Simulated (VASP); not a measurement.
## Mg3I: single point with r2SCAN

The system is Mg3I.

```
Mg I
1.0
     4.40929    0.00000    0.00000
     0.00000    4.40929    0.00000
     0.00000    0.00000    4.40929
Mg I
3 1
Cartesian
  0.0000 2.2046 2.2046
  2.2046 0.0000 2.2046
  2.2046 2.2046 0.0000
  0.0000 0.0000 0.0000
```

```yaml
Program: VASP 6.6.1
Task: single point
Functional: r2SCAN
Potentials_or_basis: VASP PAW PBE potentials, release 64 (Mg, I)
Cutoff: 660 eV
k_mesh: 4 × 4 × 4
Occupations: fermi-dirac, width 0.1 eV
Spin: no spin polarisation
```

The pressure is 9.3 GPa and the band gap on the k mesh is zero (an odd number of electrons rules out a gap without spin polarisation).

Levels at points of the mesh, in eV from the Fermi level:
```tsv
k point	band 4	band 5	band 6	band 7	band 8	band 9
(0.00, 0.00, 0.00)	-5.92	-5.17	-0.44	-0.44	2.77	2.77
(0.50, 0.00, 0.00)	-5.55	-2.38	-1.72	0.36	0.36	0.48
(0.50, 0.50, 0.00)	-5.25	-4.43	-0.08	1.54	1.54	1.86
(0.50, 0.50, 0.50)	-7.13	-2.60	-2.34	-2.34	-2.34	5.36
```

Wall time 110 s on 1 thread of Intel Xeon 8481C, with other jobs on the host, peak memory 0.26 GiB.

Caveat: the cell stands under pressure; the PAW data sets were made with another functional, which shifts forces and pressure a little; spin-orbit coupling is left out, which moves the levels of the heavy elements.
